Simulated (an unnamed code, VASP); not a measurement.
# One calculation of CsBa, two programs

```xyz
2
Lattice="4.0488 0.0000 0.0000 0.0000 4.0488 0.0000 0.0000 0.0000 5.3068" Properties=species:S:1:pos:R:3 pbc="T T T"
Cs    2.0244    2.0244    2.6534
Ba    0.0000    0.0000    0.0000
```

Alike in both runs: task relaxation of cell and atoms; functional PBE; k mesh 4 × 4 × 4; occupations gaussian, width 0.1 eV; no spin polarisation.

|  | VASP | unnamed code |
| --- | --- | --- |
| version | VASP 6.6.1 | unnamed code |
| potentials or method | VASP PAW PBE potentials, release 64 (Cs_sv, Ba_sv), cutoff 600 eV | scalar-relativistic, plane waves, PAW |
| valence electrons in the cell | 19 | 19 |

```csv
,VASP,unnamed code,unnamed code less VASP
"gap on the k mesh at the Fermi level, each at its own relaxed structure (eV)",none,none,-
relaxed volume (Å³/atom),82.61,85.45,+2.840
relaxed cell length with the largest relative difference (Å),7.475,7.013,-0.4621
```

A gap of «none» marks a metal or a gap that the smearing closes. One of these differences is far larger than is usual between the two programs; its cause wasn't traced.

The k mesh is coarse, so the values compare programs but aren't converged. Neither program's run includes spin-orbit coupling. Noted on VASP's run: the volume moved by over 15 %.

Run times:

- unnamed code: 29 s of wall time on 1 thread of an Arm Neoverse V1, started by `dft run input.yaml --threads 1 --pin off --max-ram 2560MiB --backend cpu --events-out ev --progress --plain --runs-dir out`.

Each time is that of a single run on a shared host, so it is rough. The unnamed code's time covers its whole relaxation, of 12 steps. The unnamed code was a development build.
